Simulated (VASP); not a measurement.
Runs of VASP 6.6.1 on PbI2. Symmetry: P-3m1, No. 164, trigonal system. Conventional cell: a = 4.566 Å, b = 4.566 Å, c = 7.041 Å, α = 90.00°, β = 90.00°, γ = 120.00°. Within 4.3 Å of Pb (site symmetry -3m) lie 6 I at 3.24 Å. Within 4.3 Å of I (site symmetry 3m) lie 3 Pb at 3.24 Å and 3 I at 4.21 Å. 

| level | potentials or basis | k mesh | cutoff (eV) | gap on the mesh (eV) | pressure (GPa) | largest force (eV/Å) |
| --- | --- | --- | --- | --- | --- | --- |
| r2SCAN | VASP PAW PBE potentials, release 64 (Pb_d, I) | 6 × 6 × 2 | 550 | 2.62 | 0.7 | 0.01 |
| PBEsol | VASP PAW PBE potentials, release 64 (Pb_d, I) | 3 × 3 × 2 | 500 | 2.13 | -0.4 | 0.15 |
| r2SCAN | VASP PAW PBE potentials, release 64 (Pb_d, I) | 3 × 3 × 2 | 550 | 2.62 | 0.7 | 0.04 |
| LDA | VASP PAW LDA potentials, release 64 (Pb_d, I) | 6 × 6 × 2 | 500 | 2.04 | (a) | 0.18 |

Alike in all rows: task single point; no spin polarisation; cell as given; smearing gaussian 0.01 eV.

Question: Fill in the values left out.

Answer: (a) -1.5.

Caveats: all runs use coarse meshes; spin-orbit coupling is left out, which moves the levels of the heavy elements; the PAW data sets were made with another functional, which shifts forces and pressure a little (at least some runs); this functional lacks dispersion, which binds layers or chains, so the pressure and a relaxed spacing across them are unreliable (at least some runs).

A k mesh can miss the band edges, and the runs leave out spin-orbit coupling on I, Pb.

Wall-clock times with 3 atoms in the input: PBEsol single point, 20 s; LDA single point, 38 s; r2SCAN single point (2 runs), 86 s to 2.5 min each. They ran on one MPI rank of AMD EPYC 7R13 (Zen 3). Launch command: `mpirun -np 1 vasp_std > vasp.out`. Each time covers all that its run computed. The hosts were shared, so the times are rough.
